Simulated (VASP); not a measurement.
# Mg5ZnO6 (an interface model) in VASP: settings compared

Aim: see how the results for Mg5ZnO6 (an interface model) move with the level of theory and the settings. Levels: r2SCAN, PBEsol, HSE06. Tasks: single point.

Program: VASP 6.6.1. These are calculated values, not measurements. Logs are shortened: lines on timing, memory, paths and dates and some standing lists are left out, and cuts for length are marked.

## 1. The cell of the first run

The cell holds layers of an interface, 12 atoms: a = 3.230 Å, b = 3.230 Å, c = 15.544 Å, α = 90.00°, β = 90.00°, γ = 120.00°.

## 2. Single point, r2SCAN

POSCAR

```
Mg5ZnO6
1.0
    3.2299240000      0.0000000000      0.0000000000
   -1.6149620000      2.7971960000      0.0000000000
    0.0000000000      0.0000000000     15.5438010000
Zn Mg O
1 5 6
Direct
    0.6666670000      0.3333330000      0.1611320000
    0.6666670000      0.3333330000      0.4919140000
    0.6666670000      0.3333330000      0.8252410000
    0.3333330000      0.6666670000      0.3251290000
    0.3333330000      0.6666670000      0.6585780000
    0.3333330000      0.6666670000      0.9922080000
    0.3333330000      0.6666670000      0.1200140000
    0.3333330000      0.6666670000      0.4526400000
    0.3333330000      0.6666670000      0.7860080000
    0.6666670000      0.3333330000      0.2880650000
    0.6666670000      0.3333330000      0.6193430000
    0.6666670000      0.3333330000      0.9526880000
```

INCAR.step1

```
PREC = Accurate
ENCUT = 580
ISMEAR = -1
SIGMA = 0.05
LREAL = False
LASPH = True
NELM = 120
NBANDS = 41
GGA = PE
ALGO = Normal
EDIFF = 1E-5
LWAVE = True
LCHARG = False
GGA_COMPAT = False
```

INCAR.step2

```
PREC = Accurate
ENCUT = 580
EDIFF = 1E-6
ISMEAR = -1
SIGMA = 0.05
LREAL = False
LASPH = True
NELM = 120
ALGO = Normal
ISIF = 2
LWAVE = False
LCHARG = False
METAGGA = R2SCAN
LMIXTAU = True
NBANDS = 41
ISTART = 1
GGA_COMPAT = False
```

KPOINTS

```
regular mesh
0
Gamma
  4 4 1
```

Potentials or basis: VASP PAW PBE potentials, release 64 (Zn, Mg, O).

On the command line:

```console
cat potpaw_PBE.64/Zn/POTCAR potpaw_PBE.64/Mg/POTCAR potpaw_PBE.64/O/POTCAR > POTCAR
cp INCAR.step1 INCAR
mpirun -np 1 vasp_std > vasp.out
cp INCAR.step2 INCAR
mpirun -np 1 vasp_std > vasp.out
```

OUTCAR:

```text
PREC = Accurate
   ENCUT = 580
   EDIFF = 1E-6
   ISMEAR = -1
   LREAL = False
   LASPH = True
   NELM = 120
   ISIF = 2
   METAGGA = R2SCAN
   ISTART = 1

 ion  position               nearest neighbor table
   1  0.667  0.333  0.161-   7 1.97   7 1.97   7 1.97  10 1.97   4 3.16   4 3.16   4 3.16   6 3.22
                             6 3.22   6 3.22
   2  0.667  0.333  0.492-   8 1.96   8 1.96   8 1.96  11 1.98   5 3.19   5 3.19   5 3.19   4 3.19
                             4 3.19   4 3.19
   3  0.667  0.333  0.825-   9 1.96   9 1.96   9 1.96  12 1.98   5 3.19   5 3.19   5 3.19   6 3.20
                             6 3.20   6 3.20
   4  0.333  0.667  0.325-  10 1.95  10 1.95  10 1.95   8 1.98   1 3.16   1 3.16   1 3.16   2 3.19
                             2 3.19   2 3.19
   5  0.333  0.667  0.659-  11 1.96  11 1.96  11 1.96   9 1.98   3 3.19   3 3.19   3 3.19   2 3.19
                             2 3.19   2 3.19
   6  0.333  0.667  0.992-  12 1.96  12 1.96  12 1.96   7 1.99   3 3.20   3 3.20   3 3.20   1 3.22
                             1 3.22   1 3.22
   7  0.333  0.667  0.120-   1 1.97   1 1.97   1 1.97   6 1.99
   8  0.333  0.667  0.453-   2 1.96   2 1.96   2 1.96   4 1.98
   9  0.333  0.667  0.786-   3 1.96   3 1.96   3 1.96   5 1.98
  10  0.667  0.333  0.288-   4 1.95   4 1.95   4 1.95   1 1.97
  11  0.667  0.333  0.619-   5 1.96   5 1.96   5 1.96   2 1.98
  12  0.667  0.333  0.953-   6 1.96   6 1.96   6 1.96   3 1.98

  LATTYP: Found a hexagonal cell.
 ALAT       =     3.2299240000
 C/A-ratio  =     4.8124355248

  Lattice vectors:

 A1 = (   3.2299240000,   0.0000000000,   0.0000000000)
 A2 = (  -1.6149620000,   2.7971960000,   0.0000000000)
 A3 = (   0.0000000000,   0.0000000000,  15.5438010000)

Analysis of symmetry for initial positions (statically):
=====================================================================
 Subroutine PRICEL returns:
 Original cell was already a primitive cell.

 Routine SETGRP: Setting up the symmetry group for a
 hexagonal supercell.

 Subroutine GETGRP returns: Found  6 space group operations
 (whereof  6 operations were pure point group operations)
 out of a pool of 24 trial point group operations.

The static configuration has the point symmetry C_3v.

Analysis of symmetry for dynamics (positions and initial velocities):
=====================================================================
 Subroutine PRICEL returns:
 Original cell was already a primitive cell.

 Routine SETGRP: Setting up the symmetry group for a
 hexagonal supercell.

 Subroutine GETGRP returns: Found  6 space group operations
 (whereof  6 operations were pure point group operations)
 out of a pool of 24 trial point group operations.

The dynamic configuration has the point symmetry C_3v.

 Subroutine INISYM returns: Found  6 space group operations
 (whereof  6 operations are pure point group operations),
 and found     1 'primitive' translations

----------------------------------------------------------------------------------------

                                     Primitive cell

  volume of cell :     140.4341

  direct lattice vectors                    reciprocal lattice vectors
     3.229924000  0.000000000  0.000000000     0.309604808  0.178750434  0.000000000
    -1.614962000  2.797196000  0.000000000     0.000000000  0.357500869  0.000000000
     0.000000000  0.000000000 15.543801000     0.000000000  0.000000000  0.064334329

  length of vectors
     3.229924000  3.229923795 15.543801000     0.357500846  0.357500869  0.064334329

  position of ions in fractional coordinates (direct lattice)
     0.666667000  0.333333000  0.161132000
     0.666667000  0.333333000  0.491914000
     0.666667000  0.333333000  0.825241000
     0.333333000  0.666667000  0.325129000
     0.333333000  0.666667000  0.658578000
     0.333333000  0.666667000  0.992208000
     0.333333000  0.666667000  0.120014000
     0.333333000  0.666667000  0.452640000
     0.333333000  0.666667000  0.786008000
     0.666667000  0.333333000  0.288065000
[... 53 lines left out ...]

 Free energy of the ion-electron system (eV)
  ---------------------------------------------------
  ext. energy  EPLUGINS =         0.00000000
  ---------------------------------------------------
  free energy    TOTEN  =       -97.76918862 eV

  energy without entropy =      -97.76918862  energy(sigma->0) =      -97.76918862

 E-fermi :   2.5225     XC(G=0): -10.4859

 val. band max:        1.4096320730   @ k =   0.0000   0.0000   0.0000
 cond. band min:       4.2603785586   @ k =   0.0000   0.0000   0.0000
 fundamental gap:      2.8507464856
 Fermi energy:         2.5225366640

 k-point     1 :       0.0000    0.0000    0.0000
  band No.  band energies     occupation
      1     -16.9988      2.00000
      2     -16.6123      2.00000
      3     -16.5043      2.00000
      4     -16.2775      2.00000
      5     -16.1147      2.00000
      6     -15.9461      2.00000
[... 33 lines left out ...]
     40      15.6823      0.00000
     41      15.7914      0.00000

 k-point     2 :       0.2500    0.0000    0.0000
  band No.  band energies     occupation
      1     -16.7336      2.00000
      2     -16.3914      2.00000
      3     -16.2427      2.00000
      4     -16.0837      2.00000
      5     -15.9464      2.00000
      6     -15.8215      2.00000
[... 33 lines left out ...]
     40      13.1111      0.00000
     41      13.2518      0.00000

 k-point     3 :       0.5000    0.0000    0.0000
  band No.  band energies     occupation
      1     -16.4401      2.00000
      2     -16.1749      2.00000
      3     -15.9169      2.00000
      4     -15.8551      2.00000
      5     -15.7926      2.00000
      6     -15.7392      2.00000
[... 33 lines left out ...]
     40      12.3298      0.00000
     41      12.5160      0.00000

 k-point     4 :       0.2500    0.2500    0.0000
  band No.  band energies     occupation
      1     -16.4451      2.00000
      2     -16.1768      2.00000
      3     -15.9259      2.00000
      4     -15.8589      2.00000
      5     -15.7907      2.00000
      6     -15.7331      2.00000
[... 33 lines left out ...]
     40      12.3857      0.00000
     41      12.4646      0.00000

------------------------ aborting loop because EDIFF is reached ----------------------------------------

  FORCE on cell =-STRESS in cart. coord.  units (eV):
  Direction    XX          YY          ZZ          XY          YZ          ZX
  --------------------------------------------------------------------------------------
  -------------------------------------------------------------------------------------
  Total        1.9294597      1.9294594     -0.9814433     -0.0000000      0.0000000      0.0000000
  in kB       22.0127281     22.0127244    -11.1970440     -0.0000000      0.0000000      0.0000000
  external PRESSURE =      10.9428028 kB  Pullay stress =       0.0000000 kB

 VOLUME and BASIS-vectors are now :
 -----------------------------------------------------------------------------
  energy-cutoff  :      580.00
  volume of cell :      140.43
      direct lattice vectors                 reciprocal lattice vectors
     3.229924000  0.000000000  0.000000000     0.309604808  0.178750434  0.000000000
    -1.614962000  2.797196000  0.000000000     0.000000000  0.357500869  0.000000000
     0.000000000  0.000000000 15.543801000     0.000000000  0.000000000  0.064334329

 POSITION                                       TOTAL-FORCE (eV/Angst)
 -----------------------------------------------------------------------------------
      1.61496      0.93240      2.50460         0.000000     -0.000000     -0.042225
      1.61496      0.93240      7.64621         0.000000      0.000000     -0.002002
      1.61496      0.93240     12.82738         0.000000      0.000000      0.002589
     -0.00000      1.86480      5.05374         0.000000      0.000000      0.042058
     -0.00000      1.86480     10.23681         0.000000      0.000000      0.000367
     -0.00000      1.86480     15.42268         0.000000      0.000000      0.003559
     -0.00000      1.86480      1.86547         0.000000      0.000000     -0.159089
     -0.00000      1.86480      7.03575        -0.000000      0.000000      0.003438
     -0.00000      1.86480     12.21755        -0.000000      0.000000      0.000275
      1.61496      0.93240      4.47763        -0.000000      0.000000      0.141810
      1.61496      0.93240      9.62694        -0.000000      0.000000      0.001787
      1.61496      0.93240     14.80839         0.000000     -0.000000      0.007432
 -----------------------------------------------------------------------------------
    total drift:                               -0.000630      0.000368     -0.020842

  FREE ENERGIE OF THE ION-ELECTRON SYSTEM (eV)
  ---------------------------------------------------
  free  energy   TOTEN  =       -97.7691886155 eV

  energy  without entropy=      -97.7691886154  energy(sigma->0) =      -97.76918862
```

Wall time 2.9 min (1 thread of Intel Xeon (Emerald Rapids), shared host); peak memory 0.34 GiB.

Results:

```
Free energy            : -97.7692 eV
Pressure               : 1.1 GPa
Largest force          : 0.159 eV/Å
Band gap on the k mesh : 2.85 eV
```

Forces on the atoms (eV/Å):
```
Zn   0.000  0.000 -0.042
Mg   0.000  0.000 -0.002
Mg   0.000  0.000  0.003
Mg   0.000  0.000  0.042
Mg   0.000  0.000  0.000
Mg   0.000  0.000  0.004
O    0.000  0.000 -0.159
O    0.000  0.000  0.003
O    0.000  0.000  0.000
O    0.000  0.000  0.142
O    0.000  0.000  0.002
O    0.000  0.000  0.007
```

Caveat: the k points lie up to 0.56 Å⁻¹ apart; the PAW data sets were made with another functional, which shifts forces and pressure a little.

## 3. Single point, PBEsol

INCAR

```
  ALGO = Normal
  EDIFF = 1E-6
  ENCUT = 520
  GGA = PS
  GGA_COMPAT = F
  ISIF = 2
  ISMEAR = -1
  LASPH = T
  LCHARG = F
  LREAL = F
  LWAVE = F
  NBANDS = 41
  NELM = 120
  PREC = Accurate
  SIGMA = 0.05
```

KPOINTS

```
k-points
0
Gamma
  6 6 1
```

POSCAR

```
Mg5ZnO6
1.0
    3.2299238636      0.0000000000      0.0000000000
   -1.6149619318      2.7971961181      0.0000000000
    0.0000000000      0.0000000000     15.5438010382
Zn Mg O
1 5 6
Direct
    0.6666667000      0.3333333000      0.1611316000
    0.6666667000      0.3333333000      0.4919141000
    0.6666667000      0.3333333000      0.8252413000
    0.3333333000      0.6666667000      0.3251293000
    0.3333333000      0.6666667000      0.6585782000
    0.3333333000      0.6666667000      0.9922083000
    0.3333333000      0.6666667000      0.1200144000
    0.3333333000      0.6666667000      0.4526402000
    0.3333333000      0.6666667000      0.7860080000
    0.6666667000      0.3333333000      0.2880653000
    0.6666667000      0.3333333000      0.6193434000
    0.6666667000      0.3333333000      0.9526880000
```

Potentials or basis: VASP PAW PBE potentials, release 64 (Zn, Mg, O).

On the command line:

```console
cat potpaw_PBE.64/Zn/POTCAR potpaw_PBE.64/Mg/POTCAR potpaw_PBE.64/O/POTCAR > POTCAR
mpirun -np 1 vasp_std > vasp.out
```

Wall time 58 s (1 thread of Intel Xeon (Emerald Rapids), shared host); peak memory 0.26 GiB.

It converged, with:

```yaml
Free_energy: -71.0487 eV
Pressure: 2.1 GPa
Largest_force: 0.068 eV/Å
Band_gap_on_the_k_mesh: 2.23 eV
```

Forces in eV/Å, atoms in the order of the input:
```
Zn   0.000  0.000 -0.007
Mg   0.000  0.000  0.000
Mg   0.000  0.000  0.003
Mg   0.000  0.000  0.002
Mg   0.000  0.000  0.001
Mg   0.000  0.000  0.003
O    0.000  0.000 -0.067
O    0.000  0.000  0.001
O    0.000  0.000 -0.003
O    0.000  0.000  0.068
O    0.000  0.000  0.000
O    0.000  0.000 -0.004
```

Stress tensor (GPa, compression positive):
```
 3.19  0.00  0.00
 0.00  3.19  0.00
 0.00  0.00 -0.07
```

Levels at points of the mesh, in eV from the valence-band top:
```csv
k point,band 26,band 27,band 28,band 29,band 30,band 31,band 32,band 33
"(0.00, 0.00, 0.00)",-1.06,-0.53,0.00,0.00,2.23,3.63,4.01,5.80
"(0.50, 0.00, 0.00)",-1.40,-1.28,-1.05,-0.90,6.02,6.42,6.71,6.78
```

Caveat: the PAW data sets were made with another functional, which shifts forces and pressure a little.

## 4. Single point, PBEsol

This run uses another cell than the first one, of 12.16 Å³/atom.

INCAR

```
SYSTEM = Mg5ZnO6
ALGO = Normal
EDIFF = 1E-6
ENCUT = 520
GGA = PS
GGA_COMPAT = .False.
ISIF = 2
ISMEAR = -1
LASPH = .True.
LCHARG = .False.
LREAL = .False.
LWAVE = .False.
NBANDS = 41
NELM = 120
PREC = Accurate
SIGMA = 0.05
```

KPOINTS

```
k-points
0
Gamma
  6 6 1
  0 0 0
```

POSCAR

```
Mg5ZnO6
1.0
    3.2299240000      0.0000000000      0.0000000000
   -1.6149620000      2.7971960000      0.0000000000
    0.0000000000      0.0000000000     16.1522120000
Zn Mg O
1 5 6
Direct
    0.6666670000      0.3333330000      0.1609470000
    0.6666670000      0.3333330000      0.4916070000
    0.6666670000      0.3333330000      0.8270400000
    0.3333330000      0.6666670000      0.3238910000
    0.3333330000      0.6666670000      0.6593230000
    0.3333330000      0.6666670000      0.9947560000
    0.3333330000      0.6666670000      0.1218570000
    0.3333330000      0.6666670000      0.4509920000
    0.3333330000      0.6666670000      0.7864250000
    0.6666670000      0.3333330000      0.2832750000
    0.6666670000      0.3333330000      0.6187080000
    0.6666670000      0.3333330000      0.9541410000
```

On the command line:

```console
cat potpaw_PBE.64/Zn/POTCAR potpaw_PBE.64/Mg/POTCAR potpaw_PBE.64/O/POTCAR > POTCAR
mpirun -np 1 vasp_std > vasp.out
```

Wall time 54 s (1 thread of Intel Xeon (Emerald Rapids), shared host); peak memory 0.26 GiB.

The run converged. Its results:

- Free energy: -70.8811 eV
- Pressure: -2.2 GPa
- Largest force: 0.645 eV/Å
- Band gap on the k mesh: 1.95 eV

Forces in eV/Å, atoms in the order of the input:
```
Zn   0.000  0.000  0.136
Mg   0.000  0.000  0.215
Mg   0.000  0.000  0.210
Mg   0.000  0.000 -0.023
Mg   0.000  0.000  0.211
Mg   0.000  0.000  0.188
O    0.000  0.000 -0.645
O    0.000  0.000 -0.207
O    0.000  0.000 -0.212
O    0.000  0.000  0.579
O    0.000  0.000 -0.211
O    0.000  0.000 -0.240
```

Stress tensor (GPa, compression positive):
```
 0.78  0.00  0.00
 0.00  0.78  0.00
 0.00  0.00 -8.19
```

Levels at points of the mesh, in eV from the valence-band top:
| k point | band 26 | band 27 | band 28 | band 29 | band 30 | band 31 | band 32 | band 33 |
| --- | --- | --- | --- | --- | --- | --- | --- | --- |
| (0.00, 0.00, 0.00) | -1.18 | -0.67 | 0.00 | 0.00 | 1.95 | 3.23 | 3.57 | 5.36 |
| (0.50, 0.00, 0.00) | -1.54 | -1.44 | -1.13 | -0.92 | 5.73 | 6.02 | 6.34 | 6.41 |

Caveat: the PAW data sets were made with another functional, which shifts forces and pressure a little.

## 5. Single point, HSE06

POSCAR

```
Mg5ZnO6
1.0
    3.2299240000      0.0000000000      0.0000000000
   -1.6149620000      2.7971960000      0.0000000000
    0.0000000000      0.0000000000     15.5438010000
Zn Mg O
1 5 6
Direct
    0.6666670000      0.3333330000      0.1611320000
    0.6666670000      0.3333330000      0.4919140000
    0.6666670000      0.3333330000      0.8252410000
    0.3333330000      0.6666670000      0.3251290000
    0.3333330000      0.6666670000      0.6585780000
    0.3333330000      0.6666670000      0.9922080000
    0.3333330000      0.6666670000      0.1200140000
    0.3333330000      0.6666670000      0.4526400000
    0.3333330000      0.6666670000      0.7860080000
    0.6666670000      0.3333330000      0.2880650000
    0.6666670000      0.3333330000      0.6193430000
    0.6666670000      0.3333330000      0.9526880000
```

INCAR.step1

```
SYSTEM = Mg5ZnO6
ALGO = Normal ; EDIFF = 1E-5
ENCUT = 520 ; GGA = PE
GGA_COMPAT = .False. ; ISIF = 2
ISMEAR = -1 ; LASPH = .True.
LREAL = .False. ; LWAVE = .True.
NBANDS = 41 ; NELM = 120
PREC = Accurate ; SIGMA = 0.05
```

INCAR.step2

```
SYSTEM = Mg5ZnO6
ALGO = Normal ; EDIFF = 1E-6
ENCUT = 520 ; GGA = PE
GGA_COMPAT = .False. ; HFSCREEN = 0.2079
ISIF = 2 ; ISMEAR = -1
ISTART = 1 ; LASPH = .True.
LCHARG = .True. ; LELF = .True.
LHFCALC = .True. ; LREAL = .False.
LVHAR = .True. ; LWAVE = .False.
NBANDS = 41 ; NELM = 120
PREC = Accurate ; PRECFOCK = Fast
SIGMA = 0.05
```

KPOINTS

```
k-points
0
Gamma
  4 4 1
  0 0 0
```

On the command line:

```console
cat potpaw_PBE.64/Zn/POTCAR potpaw_PBE.64/Mg/POTCAR potpaw_PBE.64/O/POTCAR > POTCAR
cp INCAR.step1 INCAR
mpirun -np 1 vasp_std > vasp.out
cp INCAR.step2 INCAR
mpirun -np 1 vasp_std > vasp.out
```

Wall time 12 min (1 thread of Intel Xeon (Emerald Rapids), shared host); peak memory 0.37 GiB.

It converged, with:

```yaml
Free_energy: -81.3938 eV
Pressure: 1.9 GPa
Largest_force: 0.182 eV/Å
Band_gap_on_the_k_mesh: 4.03 eV
```

Forces on the atoms (eV/Å):
```
Zn   0.000  0.000 -0.065
Mg   0.000  0.000 -0.006
Mg   0.000  0.000  0.001
Mg   0.000  0.000  0.073
Mg   0.000  0.000 -0.002
Mg   0.000  0.000 -0.004
O    0.000  0.000 -0.182
O    0.000  0.000  0.007
O    0.000  0.000  0.000
O    0.000  0.000  0.166
O    0.000  0.000  0.003
O    0.000  0.000  0.009
```

Stress tensor (GPa, compression positive):
```
 3.03  0.00  0.00
 0.00  3.03  0.00
 0.00  0.00 -0.29
```

Levels at points of the mesh, in eV from the valence-band top:
```tsv
k point	band 27	band 28	band 29	band 30	band 31	band 32
(0.00, 0.00, 0.00)	-0.54	0.00	0.00	4.03	5.43	5.80
(0.50, 0.00, 0.00)	-1.28	-1.09	-0.95	7.98	8.32	8.64
```

Caveat: the k points lie up to 0.56 Å⁻¹ apart; the PAW data sets were made with another functional, which shifts forces and pressure a little.

## 6. Summary

```tsv
level	cell	k mesh	cutoff (eV)	grid for exact exchange (PRECFOCK)	share of exact exchange	screening parameter	gap on the mesh (eV)	pressure (GPa)	largest force (eV/Å)
r2SCAN	a = 3.230, b = 3.230, c = 15.544 Å, angles 90.0, 90.0, 120.0°, 12 atoms, atomic positions A	4 × 4 × 1	580	-	-	-	2.85	1.1	0.16
PBEsol	a = 3.230, b = 3.230, c = 15.544 Å, angles 90.0, 90.0, 120.0°, 12 atoms, atomic positions A	6 × 6 × 1	520	-	-	-	2.23	2.1	0.07
PBEsol	a = 3.230, b = 3.230, c = 16.152 Å, angles 90.0, 90.0, 120.0°, 12 atoms, atomic positions B	6 × 6 × 1	520	-	-	-	1.95	-2.2	0.64
HSE06	a = 3.230, b = 3.230, c = 15.544 Å, angles 90.0, 90.0, 120.0°, 12 atoms, atomic positions A	4 × 4 × 1	520	Fast	0.25	0.2079 1/Å	4.03	1.9	0.18
```

Alike in all rows: task single point; potentials or basis VASP PAW PBE potentials, release 64 (Zn, Mg, O); no spin polarisation; smearing fermi-dirac 0.05 eV.

Caveats: some runs use coarse meshes; the PAW data sets were made with another functional, which shifts forces and pressure a little.

Total energies depend on the potentials used, so only differences within one code and one set of settings carry meaning.
